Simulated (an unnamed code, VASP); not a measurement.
# H in VASP and in the unnamed code

File INCAR:

```
PREC = Accurate
ENCUT = 400
EDIFF = 1E-6
ISMEAR = 0
SIGMA = 0.1
LREAL = F
LASPH = T
NELM = 200
ALGO = Normal
ISIF = 2
LWAVE = F
LCHARG = F
ISPIN = 2
MAGMOM = 1 1
LORBIT = 11
GGA = PE
NBANDS = 12
GGA_COMPAT = F
```

The input KPOINTS:

```
Automatic mesh
0
Gamma
  12 12 12
```

POSCAR

```
H
1.0
    0.0000000000     -3.0788590600      0.0000000000
    3.0788590600      0.0000000000      0.0000000000
   -1.5394295300      1.5394295300      5.1187730500
H
2
Direct
    0.8366612800      0.8366612800      0.6733225600
    0.1633387200      0.1633387200      0.3266774400
```

Input for the unnamed code:

```yaml
crystal:
  lattice:
    - [0.0, -3.07885906, 0.0]
    - [3.07885906, 0.0, 0.0]
    - [-1.53942953, 1.53942953, 5.11877305]
  atoms:
    - { symbol: H, position: [0.83666128, 0.83666128, 0.67332256], spin: 1.0 }
    - { symbol: H, position: [0.16333872, 0.16333872, 0.32667744], spin: 1.0 }
magnetization:
  spin_polarized: true
basis:
  ecutwfc: 420
  fft_grid_basis: typed
kpoints:
  mp_grid: { grid: [12, 12, 12] }
hamiltonian:
  xc: pbe
  pseudopotentials: { kind: paw }
scf:
  occupations: { method: gaussian, width: 0.1 }
output:
  forces: true
  stress: true
  eigenvalues: true
  bader: true
  write_density: true
  volumetric_format: npy
  populations: true
```

Alike in both runs: task single point; functional PBE; k mesh 12 × 12 × 12; occupations gaussian, width 0.1 eV; collinear spin.

```csv
,VASP,unnamed code
version,VASP 6.6.1,unnamed code
potentials or method,"VASP PAW PBE potentials, release 64 (H), cutoff 400 eV","scalar-relativistic, plane waves, PAW"
valence electrons in the cell,2,2
```

|  | VASP | unnamed code | unnamed code less VASP |
| --- | --- | --- | --- |
| gap on the k mesh at the Fermi level (eV) | 6.93 | 4.96 | -1.978 |
| rms of the force components (eV/Å) | 0.083 | 0.084 | +0.0002 |
| net moment per atom (μB) | 1.00 | 1.00 | 0.000 |
| size of the moment on the site where the two differ most (μB) | 0.39 | 0.87 | +0.478 |

Site moments also hang on the region over which each program counts them. Atom by atom the forces differ by 0.000 eV/Å (rms over components). The unnamed code's warnings: band edge not confirmed under output density, nearly empty spin channel levels not settled, stability check not made.

How long it took:

|  | VASP | unnamed code |
| --- | --- | --- |
| wall time | not given | 16 s |
| run on | 1 core | 2 threads |
| processor | Intel Xeon Platinum 8375C (Ice Lake) | Intel Xeon at 2.7 GHz |
| launch command | `mpirun -np 1 vasp_std > vasp.out` | `dft run input.yaml --threads 2 --pin off --max-ram 4096MiB --backend cpu --events-out ev --progress --plain --runs-dir out` |

Each run was timed once on a host shared with other jobs, which can slow it. A time includes anything else that the run computed. The unnamed code was a development build.
